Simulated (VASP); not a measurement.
# BiP in VASP: further runs

Runs on BiP. Level: PBEsol. Tasks: single point.

Program: VASP 6.6.1. These are calculated values, not measurements. Logs are shortened: lines on timing, memory, paths and dates and some standing lists are left out, and cuts for length are marked.

## 1. The cell of the first run

The structure is hexagonal, space group P-6m2 (No. 187). Conventional cell: a = 3.850 Å, b = 3.850 Å, c = 3.744 Å, α = 90.00°, β = 90.00°, γ = 120.00°. Within 3.9 Å of Bi (site symmetry -6m2) lie 6 P at 2.91 Å and 8 Bi at 3.74 to 3.85 Å. P (site symmetry -6m2) has 6 Bi at 2.91 Å and 8 P at 3.74 to 3.85 Å within 3.9 Å.

## 2. Single point, PBEsol

INCAR reads:

```
  PREC = Accurate
  ENCUT = 520
  EDIFF = 1E-6
  ISMEAR = 0
  SIGMA = 0.05
  LREAL = False
  LASPH = True
  NELM = 80
  ALGO = Normal
  ISIF = 2
  LWAVE = False
  LCHARG = False
  GGA = PS
  NBANDS = 17
```

KPOINTS reads:

```
Automatic mesh
0
Gamma
  10 10 8
```

POSCAR reads:

```
BiP
1.0
    3.8503612769      0.0000000000      0.0000000000
   -1.9251806384      3.3345106795      0.0000000000
    0.0000000000      0.0000000000      3.7439277789
Bi P
1 1
Direct
    0.0000000000      0.0000000000      0.0000000000
    0.6666666667      0.3333333333      0.5000000000
```

Potentials or basis: VASP PAW PBE potentials, release 64 (Bi_d, P).

Started as:

```sh
> cat potpaw_PBE.64/Bi_d/POTCAR potpaw_PBE.64/P/POTCAR > POTCAR
> mpirun -np 1 vasp_std > vasp.out
```

OUTCAR:

```text
PREC = Accurate
   ENCUT = 520
   EDIFF = 1E-6
   ISMEAR = 0
   LREAL = False
   LASPH = True
   NELM = 80
   ISIF = 2
   GGA = PS

 ion  position               nearest neighbor table
   1  0.000  0.000  0.000-   2 2.91   2 2.91   2 2.91   2 2.91   2 2.91   2 2.91
   2  0.667  0.333  0.500-   1 2.91   1 2.91   1 2.91   1 2.91   1 2.91   1 2.91

  LATTYP: Found a hexagonal cell.
 ALAT       =     3.8503612769
 C/A-ratio  =     0.9723575295

  Lattice vectors:

 A1 = (   3.8503612769,   0.0000000000,   0.0000000000)
 A2 = (  -1.9251806384,   3.3345106795,   0.0000000000)
 A3 = (   0.0000000000,   0.0000000000,   3.7439277789)

Analysis of symmetry for initial positions (statically):
=====================================================================
 Subroutine PRICEL returns:
 Original cell was already a primitive cell.

 Routine SETGRP: Setting up the symmetry group for a
 hexagonal supercell.

 Subroutine GETGRP returns: Found 12 space group operations
 (whereof 12 operations were pure point group operations)
 out of a pool of 24 trial point group operations.

The static configuration has the point symmetry D_3h.

Analysis of symmetry for dynamics (positions and initial velocities):
=====================================================================
 Subroutine PRICEL returns:
 Original cell was already a primitive cell.

 Routine SETGRP: Setting up the symmetry group for a
 hexagonal supercell.

 Subroutine GETGRP returns: Found 12 space group operations
 (whereof 12 operations were pure point group operations)
 out of a pool of 24 trial point group operations.

The dynamic configuration has the point symmetry D_3h.

 Subroutine INISYM returns: Found 12 space group operations
 (whereof 12 operations are pure point group operations),
 and found     1 'primitive' translations

----------------------------------------------------------------------------------------

                                     Primitive cell

  volume of cell :      48.0686

  direct lattice vectors                    reciprocal lattice vectors
     3.850361277  0.000000000  0.000000000     0.259715888  0.149947038  0.000000000
    -1.925180638  3.334510680  0.000000000     0.000000000  0.299894076  0.000000000
     0.000000000  0.000000000  3.743927779     0.000000000  0.000000000  0.267099169

  length of vectors
     3.850361277  3.850361277  3.743927779     0.299894076  0.299894076  0.267099169

  position of ions in fractional coordinates (direct lattice)
     0.000000000  0.000000000  0.000000000
     0.666666667  0.333333333  0.500000000

  ion indices of the primitive-cell ions
   primitive index   ion index
                 1           1
                 2           2

----------------------------------------------------------------------------------------

 KPOINTS: Automatic mesh

Automatic generation of k-mesh.
 Grid dimensions read from file:
 generate k-points for:   10   10    8

 Generating k-lattice:

  Cartesian coordinates                     Fractional coordinates (reciprocal lattice)
     0.025971589  0.014994704  0.000000000     0.100000000  0.000000000  0.000000000
     0.000000000  0.029989408  0.000000000     0.000000000  0.100000000  0.000000000
     0.000000000  0.000000000  0.033387396     0.000000000  0.000000000  0.125000000

  Length of vectors
     0.029989408  0.029989408  0.033387396

  Shift w.r.t. Gamma in fractional coordinates (k-lattice)
     0.000000000  0.000000000  0.000000000

 Subroutine IBZKPT returns following result:
 ===========================================

 Found     70 irreducible k-points:

 Following reciprocal coordinates:
            Coordinates               Weight
  0.000000  0.000000  0.000000      1.000000
  0.100000  0.000000  0.000000      6.000000
  0.200000  0.000000  0.000000      6.000000
  0.300000 -0.000000  0.000000      6.000000
  0.400000 -0.000000  0.000000      6.000000
  0.500000 -0.000000  0.000000      3.000000
[... 16 lines left out ...]
  0.300000  0.100000  0.125000     24.000000
  0.400000  0.100000  0.125000     24.000000
 [... further k-points ...]
   k-points           NKPTS =     70   k-points in BZ     NKDIM =     70   number of bands    NBANDS=     17
   number of dos      NEDOS =    301   number of ions     NIONS =      2
   total plane-waves  NPLWV =  25200
   dimension x,y,z NGX =    30 NGY =   30 NGZ =   28
   dimension x,y,z NGXF=    60 NGYF=   60 NGZF=   56
   ions per type =               1   1
   NGX,Y,Z   is equivalent  to a cutoff of  12.95, 12.95, 12.43 a.u.
   NGXF,Y,Z  is equivalent  to a cutoff of  25.91, 25.91, 24.87 a.u.
 SYSTEM =  unknown system
   PREC   = accura    normal or accurate (medium, high low for compatibility)
   ISTART =      0    job   : 0-new  1-cont  2-samecut
   ICHARG =      2    charge: 1-file 2-atom 10-const
   ISPIN  =      1    spin polarized calculation?
   LNONCOLLINEAR =      F non collinear calculations
   LSORBIT =      F    spin-orbit coupling
   LASPH  =      T    aspherical Exc in radial PAW
   ENCUT  =  520.0 eV  38.22 Ry    6.18 a.u.   7.16  7.16  6.96*2*pi/ulx,y,z
   NELM   =     80;   NELMIN=  2; NELMDL= -5     # of ELM steps
   EDIFF  = 0.1E-05   stopping-criterion for ELM
   LREAL  =      F    real-space projection
   EDIFFG = 0.1E-04   stopping-criterion for IOM
   NSW    =      0    number of steps for IOM
   IBRION =     -1    ionic relax: 0-MD 1-quasi-New 2-CG
   NFREE  =      0    steps in history (QN), initial steepest desc. (CG)
   ISIF   =      2    stress and relaxation
   ISYM   =      2    0-nonsym 1-usesym 2-fastsym
   POTIM  = 0.5000    time-step for ionic-motion
   TEBEG  =    0.0;   TEEND  =   0.0 temperature during run
   PSTRESS=    0.0 pullay stress
   NELECT =      20.0000    total number of electrons
   NUPDOWN=      -1.0000    fix difference up-down
   EMIN   =  10.00;   EMAX   =-10.00  energy-range for DOS
   EFERMI =   0.00;   METHOD = LEGACY
   ISMEAR =     0;   SIGMA  =   0.05  broadening in eV -4-tet -1-fermi 0-gaus
   EFERMI_NEDOS =   21; number of points for ismear=-14 and -15
   IALGO  =     38    algorithm
   IMIX   =      4    mixing-type and parameters
     AMIX     =   0.40;   BMIX     =  1.00
     AMIX_MAG =   1.60;   BMIX_MAG =  1.00
  volume/ion in A,a.u.               =      24.03       162.19
  Fermi-wavevector in a.u.,A,eV,Ry     =   1.222169  2.309564 20.322971  1.493696
  Thomas-Fermi vector in A             =   2.357325
   LORBIT       =      0    0 simple, 1 ext, 2 COOP (PROOUT), +10 PAW based schemes
   GGA     = PS    functional components
   LHFCALC =     F    Hartree Fock is set to
   AEXX    =    0.0000 exact exchange contribution
   IVDW    =     0    specifies the selected vdW correction
   LEPSILON=     F    determine dielectric tensor
   LRPA    =     F    only Hartree local field effects (RPA)
 non-spin polarized calculation
 Gauss-broadening in eV      SIGMA  =   0.05
  energy-cutoff  :      520.00
  volume of cell :       48.07
 maximum number of plane-waves:      1316
 NGX is ok and might be reduce to    30

 number of electron      20.0000003 magnetization

 Free energy of the ion-electron system (eV)
  ---------------------------------------------------
  ext. energy  EPLUGINS =         0.00000000
  ---------------------------------------------------
  free energy    TOTEN  =        -9.57894446 eV

  energy without entropy =       -9.57685144  energy(sigma->0) =       -9.57789795

 E-fermi :   7.3427     XC(G=0): -10.4818

 val. band max:        7.3291567059   @ k =   0.0000   0.0000   0.3750
 cond. band min:       7.3565350425   @ k =   0.2000   0.1000   0.1250
 fundamental gap:      0.0273783366
 Fermi energy:         7.3427227746

 k-point     1 :       0.0000    0.0000    0.0000
  band No.  band energies     occupation
      1     -15.4808      2.00000
      2     -15.4531      2.00000
      3     -15.4531      2.00000
      4     -15.3956      2.00000
      5     -15.3956      2.00000
      6      -6.6100      2.00000
[... 9 lines left out ...]
     16      17.9915      0.00000
     17      18.0214      0.00000

 k-point     2 :       0.1000    0.0000    0.0000
  band No.  band energies     occupation
      1     -15.4781      2.00000
      2     -15.4537      2.00000
      3     -15.4474      2.00000
      4     -15.3983      2.00000
      5     -15.3962      2.00000
      6      -6.4889      2.00000
[... 9 lines left out ...]
     16      17.2933      0.00000
     17      17.8994      0.00000

 k-point     3 :       0.2000    0.0000    0.0000
  band No.  band energies     occupation
      1     -15.4740      2.00000
      2     -15.4526      2.00000
      3     -15.4327      2.00000
      4     -15.4055      2.00000
      5     -15.3979      2.00000
      6      -6.1311      2.00000
[... 9 lines left out ...]
     16      17.3719      0.00000
     17      17.3830      0.00000

 k-point     4 :       0.3000   -0.0000    0.0000
  band No.  band energies     occupation
      1     -15.4748      2.00000
      2     -15.4453      2.00000
      3     -15.4143      2.00000
      4     -15.4143      2.00000
      5     -15.4000      2.00000
      6      -5.5606      2.00000
[... 9 lines left out ...]
     16      17.4263      0.00000
     17      17.6176      0.00000
[... 343 lines left out ...]
      1     -15.4622      2.00000
      2     -15.4482      2.00000
      3     -15.4200      2.00000
      4     -15.4154      2.00000
      5     -15.4039      2.00000
      6      -5.6233      2.00000
[... 9 lines left out ...]
     16      16.8194      0.00000
     17      17.9378      0.00000

 k-point    23 :       0.3000    0.1000    0.1250
  band No.  band energies     occupation
      1     -15.4663      2.00000
      2     -15.4358      2.00000
      3     -15.4234      2.00000
      4     -15.4069      2.00000
      5     -15.4053      2.00000
      6      -4.9788      2.00000
[... 9 lines left out ...]
     16      17.4031      0.00000
     17      18.0047      0.00000

 k-point    24 :       0.4000    0.1000    0.1250
  band No.  band energies     occupation
      1     -15.4692      2.00000
      2     -15.4292      2.00000
      3     -15.4262      2.00000
      4     -15.4081      2.00000
      5     -15.3976      2.00000
      6      -4.3336      2.00000
[... 9 lines left out ...]
     16      17.5714      0.00000
     17      18.2966      0.00000

 [... further k-points ...]
[... 5 lines left out ...]
  --------------------------------------------------------------------------------------
  -------------------------------------------------------------------------------------
  Total       -0.0026401     -0.0026401      0.0043051     -0.0000000      0.0000000      0.0000000
  in kB       -0.0879970     -0.0879970      0.1434951     -0.0000000      0.0000000      0.0000000
  external PRESSURE =      -0.0108330 kB  Pullay stress =       0.0000000 kB

 VOLUME and BASIS-vectors are now :
 -----------------------------------------------------------------------------
  energy-cutoff  :      520.00
  volume of cell :       48.07
      direct lattice vectors                 reciprocal lattice vectors
     3.850361277  0.000000000  0.000000000     0.259715888  0.149947038  0.000000000
    -1.925180638  3.334510680  0.000000000     0.000000000  0.299894076  0.000000000
     0.000000000  0.000000000  3.743927779     0.000000000  0.000000000  0.267099169

 POSITION                                       TOTAL-FORCE (eV/Angst)
 -----------------------------------------------------------------------------------
      0.00000      0.00000      0.00000         0.000000      0.000000      0.000000
      1.92518      1.11150      1.87196         0.000000      0.000000      0.000000
 -----------------------------------------------------------------------------------
    total drift:                                0.000000     -0.000000      0.000000

  FREE ENERGIE OF THE ION-ELECTRON SYSTEM (eV)
  ---------------------------------------------------
  free  energy   TOTEN  =        -9.5789444596 eV

  energy  without entropy=       -9.5768514374  energy(sigma->0) =       -9.57789795
```

Wall time 49 s (1 thread of Intel Xeon 8481C, shared host); peak memory 0.2 GiB.

What came out:

```yaml
Free_energy: -9.5789 eV
Pressure: 0.0 GPa
Band_gap_on_the_k_mesh: zero (bands 10 and 11 overlap by 3.09 eV)
```

Caveat: the PAW data sets were made with another functional, which shifts forces and pressure a little; spin-orbit coupling is left out, which moves the levels of the heavy elements.

## 3. Single point, PBEsol (24.51 Å³/atom)

This run uses another cell than the first one, of 24.51 Å³/atom.

INCAR reads:

```
ALGO = Normal ; EDIFF = 1E-6
ENCUT = 520 ; GGA = PS
ISIF = 2 ; ISMEAR = 0
LASPH = True ; LCHARG = False
LREAL = False ; LWAVE = False
NBANDS = 17 ; NELM = 80
PREC = Accurate ; SIGMA = 0.05
```

KPOINTS reads:

```
k-points
0
Gamma
  10 10 8
```

POSCAR reads:

```
BiP
1.0
    3.8815472170      0.0000000000      0.0000000000
   -1.9407736085      3.3615184959      0.0000000000
    0.0000000000      0.0000000000      3.7576891367
Bi P
1 1
Direct
    0.0000000000      0.0000000000      0.0000000000
    0.6666666667      0.3333333333      0.5000000000
```

Potentials or basis: VASP PAW PBE potentials, release 64 (Bi_d, P).

Started as:

```sh
> cat potpaw_PBE.64/Bi_d/POTCAR potpaw_PBE.64/P/POTCAR > POTCAR
> mpirun -np 1 vasp_std > vasp.out
```

Wall time 44 s (1 thread of Intel Xeon 8481C, shared host); peak memory 0.2 GiB.

It converged, with:

| Property | Result |
| --- | --- |
| Free energy | -9.5756 eV |
| Pressure | -1.2 GPa |
| Band gap on the k mesh | zero (bands 10 and 11 overlap by 2.92 eV) |

Levels at points of the mesh, in eV from the Fermi level:
```csv
k point,band 7,band 8,band 9,band 10,band 11,band 12,band 13,band 14
"(0.00, 0.00, 0.00)",-5.83,-2.59,-1.05,-1.05,2.69,2.69,3.91,6.52
"(0.50, 0.00, 0.00)",-9.58,-2.77,-2.07,-0.61,1.94,2.18,4.19,5.44
"(0.00, 0.00, 0.50)",-10.61,0.23,0.23,0.85,1.38,2.37,2.37,7.39
"(0.50, 0.00, 0.50)",-9.13,-5.09,-4.89,-0.48,0.50,2.45,2.51,9.76
```

Caveat: the PAW data sets were made with another functional, which shifts forces and pressure a little; spin-orbit coupling is left out, which moves the levels of the heavy elements.

## 4. Single point, PBEsol

This run uses another cell than the first one, of 23.79 Å³/atom.

INCAR reads:

```
SYSTEM = BiP
  PREC = Accurate
  ENCUT = 520
  EDIFF = 1E-7
  ISMEAR = 0
  SIGMA = 0.05
  LREAL = .False.
  LASPH = .True.
  NELM = 80
  ALGO = Normal
  ISIF = 2
  LWAVE = .False.
  LCHARG = .False.
  GGA = PS
  NBANDS = 17
```

KPOINTS reads:

```
regular mesh
0
Gamma
  10 10 8
  0 0 0
```

POSCAR reads:

```
BiP
1.0
    3.8503612769      0.0000000000      0.0000000000
   -1.9251806384      3.3011655727      0.0000000000
    0.0000000000      0.0000000000      3.7439277789
Bi P
1 1
Direct
    0.0000000000      0.0000000000      0.0000000000
    0.6666666667      0.3333333333      0.5000000000
```

Started as:

```sh
> cat potpaw_PBE.64/Bi_d/POTCAR potpaw_PBE.64/P/POTCAR > POTCAR
> mpirun -np 1 vasp_std > vasp.out
```

Wall time 90 s (1 thread of Intel Xeon 8481C, shared host); peak memory 0.25 GiB.

Results (log left out):

```
Free energy            : -9.5776 eV
Pressure               : 0.7 GPa
Largest force          : 0.024 eV/Å
Band gap on the k mesh : zero (bands 10 and 11 overlap by 3.20 eV)
```

Forces on the atoms (eV/Å):
```
Bi   0.000  0.024  0.000
P    0.000 -0.024  0.000
```

Stress tensor (GPa, compression positive):
```
0.69 0.00 0.00
0.00 0.77 0.00
0.00 0.00 0.54
```

Levels at points of the mesh, in eV from the Fermi level:
```tsv
k point	band 6	band 7	band 8	band 9	band 10	band 11	band 12	band 13	band 14	band 15
(0.00, 0.00, 0.00)	-14.03	-5.71	-2.78	-1.05	-1.00	2.73	2.84	3.84	6.62	6.91
(0.50, 0.00, 0.00)	-11.84	-9.67	-2.79	-2.06	-0.73	1.91	2.16	4.11	5.61	10.13
(0.00, 0.50, 0.00)	-11.76	-9.70	-2.89	-2.12	-0.67	1.92	2.14	4.12	5.55	10.04
(0.00, 0.00, 0.50)	-11.89	-10.80	0.23	0.27	1.01	1.57	2.46	2.53	7.36	7.50
(0.50, 0.00, 0.50)	-10.23	-9.21	-5.28	-5.04	-0.47	0.55	2.50	2.59	9.99	11.25
(0.00, 0.50, 0.50)	-10.18	-9.18	-5.28	-5.05	-0.54	0.43	2.40	2.48	10.06	11.27
```

Caveat: the PAW data sets were made with another functional, which shifts forces and pressure a little; spin-orbit coupling is left out, which moves the levels of the heavy elements.

## 5. Summary

| cell | gap on the mesh (eV) | pressure (GPa) |
| --- | --- | --- |
| a = 3.850, b = 3.850, c = 3.744 Å, angles 90.0, 90.0, 120.0°, 2 atoms | none | 0.0 |
| a = 3.882, b = 3.882, c = 3.758 Å, angles 90.0, 90.0, 120.0°, 2 atoms | none | -1.2 |
| a = 3.850, b = 3.822, c = 3.744 Å, angles 90.0, 90.0, 120.2°, 2 atoms | none | 0.7 |

Alike in all rows: task single point; level PBEsol; potentials or basis VASP PAW PBE potentials, release 64 (Bi_d, P); no spin polarisation; k mesh 10 × 10 × 8; cutoff (eV) 520; smearing gaussian 0.05 eV.

Caveats: the PAW data sets were made with another functional, which shifts forces and pressure a little; spin-orbit coupling is left out, which moves the levels of the heavy elements.

Absolute energies hang on the potentials; compare differences alone.

The gap in the log of VASP goes by the Fermi energy; the results here count the filled bands.